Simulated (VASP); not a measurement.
## TiO2: single point with PBE

The system is TiO2.

```
CELL_PARAMETERS angstrom
4.64332 0.00000 0.00000
0.00000 4.64332 0.00000
0.00000 0.00000 2.96387
ATOMIC_POSITIONS crystal
Ti 0.50000 0.50000 0.00000
Ti 0.00000 0.00000 0.50000
O 0.69487 0.69487 0.50000
O 0.80513 0.19487 0.00000
O 0.19487 0.80513 0.00000
O 0.30513 0.30513 0.50000
```

```
Program                : VASP 6.6.1
Task                   : single point
Functional             : PBE
Potentials or basis    : VASP PAW PBE potentials, release 64 (Ti_sv, O)
Cutoff                 : 600 eV
k mesh                 : 6 × 6 × 10, shifted
Occupations            : gaussian, width 0.02 eV
Spin                   : no spin polarisation
Dipole correction      : no
Further INCAR settings : ALGO = Normal; EDIFF = 1e-06; NBANDS = 33
```

* Pressure: 0.5 GPa
* Largest force: 0.027 eV/Å
* Band gap on the k mesh: 1.98 eV (least direct gap 2.00 eV)

Forces in eV/Å, atoms in the order of the input:
```
Ti   0.000  0.000  0.000
Ti   0.000  0.000  0.000
O    0.019  0.019  0.000
O   -0.019  0.019  0.000
O    0.019 -0.019  0.000
O   -0.019 -0.019  0.000
```

Stress tensor (GPa, compression positive):
```
0.35 0.00 0.00
0.00 0.35 0.00
0.00 0.00 0.65
```

Levels at points of the mesh, in eV from the valence-band top:
```
           k point  band 21  band 22  band 23  band 24  band 25  band 26  band 27  band 28
(0.08, 0.08, 0.05)    -0.86    -0.63    -0.51     0.00     2.00     2.33     2.48     2.60
```

It took 2.3 min on 1 thread of Intel(R) Xeon(R) Processor (Emerald Rapids) (shared host), peak memory 0.22 GiB.

Caveat: a shifted mesh leaves out Γ, where band edges can lie. A k mesh can miss the band edges.
